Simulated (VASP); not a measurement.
Input of a VASP 6.6.1 run:

The input INCAR:

```
PREC     = Accurate       # precision mode
ENCUT    = 520            # plane-wave cutoff, eV
EDIFF    = 1E-7           # SCF threshold, eV
ISMEAR   = -1             # smearing method
SIGMA    = 0.05           # smearing width, eV
LREAL    = F              # projectors in reciprocal space
LASPH    = T              # aspherical terms in the spheres
NELM     = 60             # most SCF steps
ALGO     = Normal         # electronic algorithm
ISIF     = 2              # what is computed and relaxed
LWAVE    = F              # write WAVECAR
LCHARG   = F              # write CHGCAR
GGA      = PS             # functional
NBANDS   = 15             # bands
```

KPOINTS

```
Automatic mesh
0
Gamma
  16 16 16
```

The input POSCAR:

```
KF
1.0
    0.0000000000      2.6541886808      2.6541886808
    2.6541886808      0.0000000000      2.6541886808
    2.6541886808      2.6541886808      0.0000000000
K F
1 1
Direct
    0.0000000000      0.0000000000      0.0000000000
    0.5000000000      0.5000000000      0.5000000000
```

Potentials or basis: VASP PAW PBE potentials, release 64 (K_sv, F).

The run is started by

```sh
$ cat potpaw_PBE.64/K_sv/POTCAR potpaw_PBE.64/F/POTCAR > POTCAR
$ mpirun -np 1 vasp_std > vasp.out
```

(1) Estimate the band gap on the k mesh.

(2) What does it give for the pressure?

Results:

(1) 6.13 eV.

(2) 0.0 GPa.

Caveat: the PAW data sets were made with another functional, which shifts forces and pressure a little.

Run time: the PBEsol single point behind this (2 atoms in its input) needed 57 s (wall time) on one MPI rank of Intel Xeon Platinum 8488C (Sapphire Rapids). The host was shared with other jobs.
